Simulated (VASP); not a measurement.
The system is Sn.

```
Sn
1.0
    -2.89942    2.90080    1.55817
     2.90080   -2.89942    1.55817
     2.89858    2.89858   -1.55564
Sn
2
Direct
  0.00002 0.99998 0.00000
  0.74998 0.25002 0.50000
```

Base run:

| Item | Value |
| --- | --- |
| Program | VASP 6.6.1 |
| Functional | LDA |
| Potentials or basis | VASP PAW LDA potentials, release 64 (Sn_d) |
| Cutoff | 520 eV |
| k mesh | 11 × 11 × 8 |
| Occupations | fermi-dirac, width 1 eV |
| Spin | no spin polarisation |

Its results: band gap on the k mesh zero (bands 14 and 15 overlap by 3.81 eV); pressure 5.2 GPa.

Question: The run is repeated on the same cell with these changes: occupations from fermi-dirac, width 1 eV to fermi-dirac, width 0.2 eV. What comes out?

Answer: Band gap on the k mesh zero (bands 14 and 15 overlap by 3.81 eV); pressure 0.2 GPa.

Caveats: spin-orbit coupling is left out, which moves the levels of the heavy elements; the cell stands under pressure (at least some runs); so wide a smearing shifts energies and pressures (at least some runs).

Two timed runs behind this (LDA single point; inputs of 2 atoms) took 1.8 min of wall time each, on one MPI rank of Intel Xeon 6975P-C (Granite Rapids). Launch command: `mpirun -np 1 vasp_std > vasp.out`. The hosts were shared with other jobs.
